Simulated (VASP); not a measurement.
# CsI (Fm-3m) in VASP: further runs

Runs on CsI. Level: PBEsol. Tasks: single point.

All numbers are computed with VASP 6.6.1; they aren't measurements. Logs are shortened: lines on timing, memory, paths and dates and some standing lists are left out, and cuts for length are marked.

**1. The cell of the first run**

Symmetry: Fm-3m, No. 225, cubic system. Conventional cell: a = 7.095 Å, b = 7.095 Å, c = 7.095 Å, α = 90.00°, β = 90.00°, γ = 90.00°. Within 4.7 Å of Cs (site symmetry m-3m) lie 6 I at 3.55 Å. Within 4.7 Å of I (site symmetry m-3m) lie 6 Cs at 3.55 Å.

**2. Single point, PBEsol**

Contents of INCAR:

```
SYSTEM = CsI
ALGO = Normal
EDIFF = 1E-6
ENCUT = 500
GGA = PS
GGA_COMPAT = .FALSE.
ISIF = 2
ISMEAR = 0
LASPH = .TRUE.
LCHARG = .FALSE.
LREAL = .FALSE.
LWAVE = .FALSE.
NBANDS = 15
NELM = 120
PREC = Accurate
SIGMA = 0.02
```

Contents of KPOINTS:

```
k-points
0
G
  6 6 6
  0 0 0
```

Contents of POSCAR:

```
CsI
1.0
    0.0000000000      3.5473700202      3.5473700202
    3.5473700202      0.0000000000      3.5473700202
    3.5473700202      3.5473700202      0.0000000000
Cs I
1 1
Direct
    0.0000000000      0.0000000000      0.0000000000
    0.5000000000      0.5000000000      0.5000000000
```

Potentials or basis: VASP PAW PBE potentials, release 64 (Cs_sv, I).

Run with:

```console
$ cat potpaw_PBE.64/Cs_sv/POTCAR potpaw_PBE.64/I/POTCAR > POTCAR
$ mpirun -np 1 vasp_std > vasp.out
```

OUTCAR:

```text
SYSTEM = CsI
   EDIFF = 1E-6
   ENCUT = 500
   GGA = PS
   ISIF = 2
   ISMEAR = 0
   LASPH = .TRUE.
   LREAL = .FALSE.
   NELM = 120
   PREC = Accurate

 ion  position               nearest neighbor table
   1  0.000  0.000  0.000-
   2  0.500  0.500  0.500-

  LATTYP: Found a face centered cubic cell.
 ALAT       =     7.0947400404

  Lattice vectors:

 A1 = (   0.0000000000,   3.5473700202,   3.5473700202)
 A2 = (   3.5473700202,   0.0000000000,   3.5473700202)
 A3 = (   3.5473700202,   3.5473700202,   0.0000000000)

Analysis of symmetry for initial positions (statically):
=====================================================================
 Subroutine PRICEL returns:
 Original cell was already a primitive cell.

 Routine SETGRP: Setting up the symmetry group for a
 face centered cubic supercell.

 Subroutine GETGRP returns: Found 48 space group operations
 (whereof 48 operations were pure point group operations)
 out of a pool of 48 trial point group operations.

The static configuration has the point symmetry O_h .

Analysis of symmetry for dynamics (positions and initial velocities):
=====================================================================
 Subroutine PRICEL returns:
 Original cell was already a primitive cell.

 Routine SETGRP: Setting up the symmetry group for a
 face centered cubic supercell.

 Subroutine GETGRP returns: Found 48 space group operations
 (whereof 48 operations were pure point group operations)
 out of a pool of 48 trial point group operations.

The dynamic configuration has the point symmetry O_h .

 Subroutine INISYM returns: Found 48 space group operations
 (whereof 48 operations are pure point group operations),
 and found     1 'primitive' translations

----------------------------------------------------------------------------------------

                                     Primitive cell

  volume of cell :      89.2790

  direct lattice vectors                    reciprocal lattice vectors
     0.000000000  3.547370020  3.547370020    -0.140949491  0.140949491  0.140949491
     3.547370020  0.000000000  3.547370020     0.140949491 -0.140949491  0.140949491
     3.547370020  3.547370020  0.000000000     0.140949491  0.140949491 -0.140949491

  length of vectors
     5.016738793  5.016738793  5.016738793     0.244131680  0.244131680  0.244131680

  position of ions in fractional coordinates (direct lattice)
     0.000000000  0.000000000  0.000000000
[... 79 lines left out ...]
   PSTRESS=    0.0 pullay stress
   NELECT =      16.0000    total number of electrons
   NUPDOWN=      -1.0000    fix difference up-down
   EMIN   =  10.00;   EMAX   =-10.00  energy-range for DOS
   EFERMI =   0.00;   METHOD = LEGACY
   ISMEAR =     0;   SIGMA  =   0.02  broadening in eV -4-tet -1-fermi 0-gaus
   EFERMI_NEDOS =   21; number of points for ismear=-14 and -15
   IALGO  =     38    algorithm
   IMIX   =      4    mixing-type and parameters
     AMIX     =   0.40;   BMIX     =  1.00
     AMIX_MAG =   1.60;   BMIX_MAG =  1.00
  volume/ion in A,a.u.               =      44.64       301.24
  Fermi-wavevector in a.u.,A,eV,Ry     =   0.922993  1.744204 11.591018  0.851916
  Thomas-Fermi vector in A             =   2.048581
   LORBIT       =      0    0 simple, 1 ext, 2 COOP (PROOUT), +10 PAW based schemes
   GGA     = PS    functional components
   LHFCALC =     F    Hartree Fock is set to
   AEXX    =    0.0000 exact exchange contribution
   IVDW    =     0    specifies the selected vdW correction
   LEPSILON=     F    determine dielectric tensor
   LRPA    =     F    only Hartree local field effects (RPA)
 non-spin polarized calculation
 Gauss-broadening in eV      SIGMA  =   0.02
  energy-cutoff  :      500.00
  volume of cell :       89.28
 maximum number of plane-waves:      2285
 NGX is ok and might be reduce to    40
   NGX = 19   NGY = 19   NGZ = 19

 number of electron      15.9999998 magnetization

 Free energy of the ion-electron system (eV)
  ---------------------------------------------------
  ext. energy  EPLUGINS =         0.00000000
  ---------------------------------------------------
  free energy    TOTEN  =        -5.53874259 eV

  energy without entropy =       -5.53874259  energy(sigma->0) =       -5.53874259

 E-fermi :   0.8425     XC(G=0):  -8.0930

 val. band max:        0.6956482270   @ k =   0.0000   0.0000   0.0000
 cond. band min:       4.5287577419   @ k =   0.5000   0.5000   0.0000
 fundamental gap:      3.8331095149
 Fermi energy:         0.8424890176

 k-point     1 :       0.0000    0.0000    0.0000
  band No.  band energies     occupation
      1     -18.8307      2.00000
      2      -9.8485      2.00000
      3      -5.6596      2.00000
      4      -5.6596      2.00000
      5      -5.6596      2.00000
      6       0.6956      2.00000
      7       0.6956      2.00000
      8       0.6956      2.00000
      9       5.0832      0.00000
     10       6.0954      0.00000
     11       6.0954      0.00000
     12       6.0954      0.00000
     13       6.8815      0.00000
     14       6.8815      0.00000
[... 257 lines left out ...]
      2      -9.8689      2.00000
      3      -6.0926      2.00000
      4      -5.9409      2.00000
      5      -5.6423      2.00000
      6       0.0785      2.00000
      7       0.5200      2.00000
      8       0.5805      2.00000
      9       5.3596      0.00000
     10       7.4006      0.00000
     11       7.8608      0.00000
     12       8.5210      0.00000
     13       9.4107      0.00000
     14       9.9043      0.00000
     15      10.9749      0.00000

------------------------ aborting loop because EDIFF is reached ----------------------------------------

  FORCE on cell =-STRESS in cart. coord.  units (eV):
  Direction    XX          YY          ZZ          XY          YZ          ZX
  --------------------------------------------------------------------------------------
  -------------------------------------------------------------------------------------
  Total        2.2906988      2.2906988      2.2906988     -0.0000000     -0.0000000      0.0000000
  in kB       41.1082601     41.1082601     41.1082601     -0.0000000     -0.0000000      0.0000000
  external PRESSURE =      41.1082601 kB  Pullay stress =       0.0000000 kB

 VOLUME and BASIS-vectors are now :
 -----------------------------------------------------------------------------
  energy-cutoff  :      500.00
  volume of cell :       89.28
      direct lattice vectors                 reciprocal lattice vectors
     0.000000000  3.547370020  3.547370020    -0.140949491  0.140949491  0.140949491
     3.547370020  0.000000000  3.547370020     0.140949491 -0.140949491  0.140949491
     3.547370020  3.547370020  0.000000000     0.140949491  0.140949491 -0.140949491

 POSITION                                       TOTAL-FORCE (eV/Angst)
 -----------------------------------------------------------------------------------
      0.00000      0.00000      0.00000        -0.000000      0.000000     -0.000000
      3.54737      3.54737      3.54737         0.000000     -0.000000      0.000000
 -----------------------------------------------------------------------------------
    total drift:                                0.000000     -0.000000     -0.000000

  FREE ENERGIE OF THE ION-ELECTRON SYSTEM (eV)
  ---------------------------------------------------
  free  energy   TOTEN  =        -5.5387425933 eV

  energy  without entropy=       -5.5387425933  energy(sigma->0) =       -5.53874259
```

OSZICAR:

```text
N       E                     dE             d eps       ncg     rms          rms(c)
DAV:   1     0.858816715862E+02    0.85882E+02   -0.60414E+03   480   0.859E+02
DAV:   2     0.166328239638E+01   -0.84218E+02   -0.76620E+02   661   0.143E+02
DAV:   3    -0.554351289024E+01   -0.72068E+01   -0.71768E+01   627   0.456E+01
DAV:   4    -0.564006757059E+01   -0.96555E-01   -0.96546E-01   591   0.642E+00
DAV:   5    -0.564074450362E+01   -0.67693E-03   -0.67692E-03   662   0.512E-01    0.173E+00
DAV:   6    -0.554127749130E+01    0.99467E-01   -0.10831E-01   578   0.155E+00    0.117E+00
DAV:   7    -0.553236923796E+01    0.89083E-02   -0.90068E-02   606   0.136E+00    0.599E-01
DAV:   8    -0.553842993798E+01   -0.60607E-02   -0.93570E-03   508   0.544E-01    0.920E-02
DAV:   9    -0.553856031562E+01   -0.13038E-03   -0.45483E-04   627   0.127E-01    0.592E-02
DAV:  10    -0.553873612220E+01   -0.17581E-03   -0.31415E-04   522   0.798E-02    0.375E-02
DAV:  11    -0.553874105022E+01   -0.49280E-05   -0.60050E-05   571   0.416E-02    0.546E-03
DAV:  12    -0.553874287991E+01   -0.18297E-05   -0.70147E-06   578   0.143E-02    0.468E-03
DAV:  13    -0.553874259329E+01    0.28663E-06   -0.99924E-07   532   0.555E-03
   1 F= -.55387426E+01 E0= -.55387426E+01  d E =-.608438E-27
```

It took 17 s on 1 thread of Intel Xeon 6975P-C (Granite Rapids), shared host; peak memory 0.24 GiB.

Results:

```
Free energy            : -5.5387 eV
Pressure               : 4.1 GPa
Band gap on the k mesh : 3.83 eV, indirect (least direct gap 3.86 eV)
```

Caveat: the PAW data sets were made with another functional, which shifts forces and pressure a little; spin-orbit coupling is left out, which moves the levels of the heavy elements. Expect the measured gap to be larger: semilocal functionals such as PBEsol lack the derivative discontinuity.

**3. Single point, PBEsol**

This run uses another cell than the first one, of 26.69 Å³/atom, 0.598 times its volume.

Contents of INCAR:

```
SYSTEM = CsI
PREC     = Accurate       ! precision mode
ENCUT    = 500            ! plane-wave cutoff, eV
EDIFF    = 1E-6           ! SCF threshold, eV
ISMEAR   = 0              ! smearing method
SIGMA    = 0.02           ! smearing width, eV
LREAL    = .False.        ! projectors in reciprocal space
LASPH    = .True.         ! aspherical terms in the spheres
NELM     = 120            ! most SCF steps
ALGO     = Normal         ! electronic algorithm
ISIF     = 2              ! what is computed and relaxed
LWAVE    = .False.        ! write WAVECAR
LCHARG   = .False.        ! write CHGCAR
GGA      = PS             ! functional
NBANDS   = 15             ! bands
GGA_COMPAT= .False.
```

Contents of KPOINTS:

```
Automatic mesh
0
Gamma
  8 8 8
  0 0 0
```

Contents of POSCAR:

```
CsI
1.0
    0.0000000000      2.9884048775      2.9884048775
    2.9884048775      0.0000000000      2.9884048775
    2.9884048775      2.9884048775      0.0000000000
Cs I
1 1
Direct
    0.0000000000      0.0000000000      0.0000000000
    0.5000000000      0.5000000000      0.5000000000
```

Potentials or basis: VASP PAW PBE potentials, release 64 (Cs_sv, I).

Run with:

```console
$ cat potpaw_PBE.64/Cs_sv/POTCAR potpaw_PBE.64/I/POTCAR > POTCAR
$ mpirun -np 1 vasp_std > vasp.out
```

OUTCAR:

```text
SYSTEM = CsI
   PREC = Accurate
   ENCUT = 500
   EDIFF = 1E-6
   ISMEAR = 0
   LREAL = .False.
   LASPH = .True.
   NELM = 120
   ISIF = 2
   GGA = PS

 ion  position               nearest neighbor table
   1  0.000  0.000  0.000-   2 2.99   2 2.99   2 2.99   2 2.99   2 2.99   2 2.99
   2  0.500  0.500  0.500-   1 2.99   1 2.99   1 2.99   1 2.99   1 2.99   1 2.99

  LATTYP: Found a face centered cubic cell.
 ALAT       =     5.9768097550

  Lattice vectors:

 A1 = (   0.0000000000,   2.9884048775,   2.9884048775)
 A2 = (   2.9884048775,   0.0000000000,   2.9884048775)
 A3 = (   2.9884048775,   2.9884048775,   0.0000000000)

Analysis of symmetry for initial positions (statically):
=====================================================================
 Subroutine PRICEL returns:
 Original cell was already a primitive cell.

 Routine SETGRP: Setting up the symmetry group for a
 face centered cubic supercell.

 Subroutine GETGRP returns: Found 48 space group operations
 (whereof 48 operations were pure point group operations)
 out of a pool of 48 trial point group operations.

The static configuration has the point symmetry O_h .

Analysis of symmetry for dynamics (positions and initial velocities):
=====================================================================
 Subroutine PRICEL returns:
 Original cell was already a primitive cell.

 Routine SETGRP: Setting up the symmetry group for a
 face centered cubic supercell.

 Subroutine GETGRP returns: Found 48 space group operations
 (whereof 48 operations were pure point group operations)
 out of a pool of 48 trial point group operations.

The dynamic configuration has the point symmetry O_h .

 Subroutine INISYM returns: Found 48 space group operations
 (whereof 48 operations are pure point group operations),
 and found     1 'primitive' translations

----------------------------------------------------------------------------------------

                                     Primitive cell

  volume of cell :      53.3763

  direct lattice vectors                    reciprocal lattice vectors
     0.000000000  2.988404877  2.988404877    -0.167313340  0.167313340  0.167313340
     2.988404877  0.000000000  2.988404877     0.167313340 -0.167313340  0.167313340
[... 123 lines left out ...]
 number of electron      15.9999999 magnetization

 Free energy of the ion-electron system (eV)
  ---------------------------------------------------
  ext. energy  EPLUGINS =         0.00000000
  ---------------------------------------------------
  free energy    TOTEN  =        -1.32770693 eV

  energy without entropy =       -1.32770693  energy(sigma->0) =       -1.32770693

 E-fermi :   6.9424     XC(G=0): -10.5172

 val. band max:        6.8327975968   @ k =   0.5000   0.5000   0.0000
 cond. band min:       7.0277806614   @ k =   0.5000   0.5000   0.0000
 fundamental gap:      0.1949830646
 Fermi energy:         6.9424188036

 k-point     1 :       0.0000    0.0000    0.0000
  band No.  band energies     occupation
      1     -14.7525      2.00000
      2      -5.8360      2.00000
      3      -1.3654      2.00000
      4      -1.3654      2.00000
      5      -1.3654      2.00000
      6       5.5128      2.00000
      7       5.5128      2.00000
      8       5.5128      2.00000
      9       9.4982      0.00000
     10       9.4982      0.00000
     11       9.4982      0.00000
     12      11.0021      0.00000
     13      11.0021      0.00000
     14      11.6639      0.00000
[... 401 lines left out ...]
      2      -7.2333      2.00000
      3      -2.2957      2.00000
      4      -1.9995      2.00000
      5      -0.5613      2.00000
      6       3.1660      2.00000
      7       4.6468      2.00000
      8       5.0276      2.00000
      9      10.7233      0.00000
     10      11.1010      0.00000
     11      14.1826      0.00000
     12      14.4403      0.00000
     13      15.7527      0.00000
     14      16.6261      0.00000
     15      16.9550      0.00000

 [... further k-points ...]

------------------------ aborting loop because EDIFF is reached ----------------------------------------

  FORCE on cell =-STRESS in cart. coord.  units (eV):
  Direction    XX          YY          ZZ          XY          YZ          ZX
  --------------------------------------------------------------------------------------
  -------------------------------------------------------------------------------------
  Total       16.8861274     16.8861274     16.8861274     -0.0000000      0.0000000      0.0000000
  in kB      506.8650403    506.8650403    506.8650403     -0.0000000      0.0000000      0.0000000
  external PRESSURE =     506.8650403 kB  Pullay stress =       0.0000000 kB

 VOLUME and BASIS-vectors are now :
 -----------------------------------------------------------------------------
  energy-cutoff  :      500.00
  volume of cell :       53.38
      direct lattice vectors                 reciprocal lattice vectors
     0.000000000  2.988404877  2.988404877    -0.167313340  0.167313340  0.167313340
     2.988404877  0.000000000  2.988404877     0.167313340 -0.167313340  0.167313340
     2.988404877  2.988404877  0.000000000     0.167313340  0.167313340 -0.167313340

 POSITION                                       TOTAL-FORCE (eV/Angst)
 -----------------------------------------------------------------------------------
      0.00000      0.00000      0.00000        -0.000000     -0.000000     -0.000000
      2.98840      2.98840      2.98840         0.000000      0.000000      0.000000
 -----------------------------------------------------------------------------------
    total drift:                                0.000000     -0.000000     -0.000000

  FREE ENERGIE OF THE ION-ELECTRON SYSTEM (eV)
  ---------------------------------------------------
  free  energy   TOTEN  =        -1.3277069329 eV

  energy  without entropy=       -1.3277069329  energy(sigma->0) =       -1.32770693
```

OSZICAR:

```text
N       E                     dE             d eps       ncg     rms          rms(c)
DAV:   1     0.842410338036E+02    0.84241E+02   -0.69166E+03   870   0.922E+02
DAV:   2     0.354805314517E+01   -0.80693E+02   -0.72301E+02  1199   0.156E+02
DAV:   3    -0.143664106574E+01   -0.49847E+01   -0.49494E+01  1108   0.419E+01
DAV:   4    -0.148317577068E+01   -0.46535E-01   -0.46530E-01  1024   0.483E+00
DAV:   5    -0.148388012942E+01   -0.70436E-03   -0.70431E-03  1122   0.591E-01    0.750E+00
DAV:   6    -0.135045215159E+01    0.13343E+00   -0.12273E-01   982   0.202E+00    0.444E+00
DAV:   7    -0.132836728371E+01    0.22085E-01   -0.10965E-01  1024   0.180E+00    0.969E-01
DAV:   8    -0.132771037133E+01    0.65691E-03   -0.12559E-02   982   0.778E-01    0.253E-01
DAV:   9    -0.132771283756E+01   -0.24662E-05   -0.11067E-03  1032   0.263E-01    0.115E-01
DAV:  10    -0.132770465278E+01    0.81848E-05   -0.10698E-04  1066   0.880E-02    0.111E-02
DAV:  11    -0.132770753039E+01   -0.28776E-05   -0.35364E-05  1063   0.322E-02    0.189E-02
DAV:  12    -0.132770693292E+01    0.59747E-06   -0.97365E-06   989   0.201E-02
   1 F= -.13277069E+01 E0= -.13277069E+01  d E =-.810837E-12
```

It took 12 s on 1 thread of Intel Xeon 6975P-C (Granite Rapids), shared host; peak memory 0.18 GiB.

Results:

| Property | Result |
| --- | --- |
| Free energy | -1.3277 eV |
| Pressure | 50.7 GPa |
| Band gap on the k mesh | 0.20 eV, direct |

Caveat: the PAW data sets were made with another functional, which shifts forces and pressure a little; spin-orbit coupling is left out, which moves the levels of the heavy elements. A k mesh can miss the band edges.

**4. Single point, PBEsol**

This run uses another cell than the first one, of 51.41 Å³/atom, 1.152 times its volume.

Contents of INCAR:

```
SYSTEM = CsI
PREC = Accurate
ENCUT = 500
EDIFF = 1E-6
ISMEAR = 0
SIGMA = 0.02
LREAL = .FALSE.
LASPH = .TRUE.
NELM = 120
ALGO = Normal
ISIF = 2
LWAVE = .FALSE.
LCHARG = .FALSE.
GGA = PS
NBANDS = 15
GGA_COMPAT = .FALSE.
```

Contents of KPOINTS:

```
regular mesh
0
G
  6 6 6
  0 0 0
```

Contents of POSCAR:

```
CsI
1.0
    0.0000000000      3.7182641303      3.7182641303
    3.7182641303      0.0000000000      3.7182641303
    3.7182641303      3.7182641303      0.0000000000
Cs I
1 1
Direct
    0.0000000000      0.0000000000      0.0000000000
    0.5000000000      0.5000000000      0.5000000000
```

Run with:

```console
$ cat potpaw_PBE.64/Cs_sv/POTCAR potpaw_PBE.64/I/POTCAR > POTCAR
$ mpirun -np 1 vasp_std > vasp.out
```

Wall time 15 s (1 thread of Intel Xeon 6975P-C (Granite Rapids), shared host); peak memory 0.23 GiB.

The run converged. Its results:

| Item | Value |
| --- | --- |
| Free energy | -5.7404 eV |
| Pressure | 1.1 GPa |
| Band gap on the k mesh | 4.06 eV, direct |

Levels at points of the mesh, in eV from the valence-band top:
```
           k point  band 5  band 6  band 7  band 8  band 9  band 10  band 11  band 12
(0.00, 0.00, 0.00)   -6.49    0.00    0.00    0.00    4.06     5.55     5.55     5.55
(0.50, 0.00, 0.00)   -6.40   -1.04   -0.49   -0.49    5.99     6.58     7.61     7.61
(0.50, 0.50, 0.00)   -6.61   -0.27   -0.08   -0.08    4.17     6.21     7.12     7.76
```

Caveat: the PAW data sets were made with another functional, which shifts forces and pressure a little; spin-orbit coupling is left out, which moves the levels of the heavy elements. A k mesh can miss the band edges.

**5. Overview**

```tsv
cell	k mesh	gap on the mesh (eV)	pressure (GPa)
a = 5.017 Å, angles 60.0°, 2 atoms	6 × 6 × 6	3.83	4.1
a = 4.226 Å, angles 60.0°, 2 atoms	8 × 8 × 8	0.20	50.7
a = 5.258 Å, angles 60.0°, 2 atoms	6 × 6 × 6	4.06	1.1
```

Alike in all rows: task single point; level PBEsol; potentials or basis VASP PAW PBE potentials, release 64 (Cs_sv, I); no spin polarisation; cutoff (eV) 500; smearing gaussian 0.02 eV.

Caveats: the PAW data sets were made with another functional, which shifts forces and pressure a little; spin-orbit coupling is left out, which moves the levels of the heavy elements.

Total energies depend on the potentials used, so only differences within one code and one set of settings carry meaning.
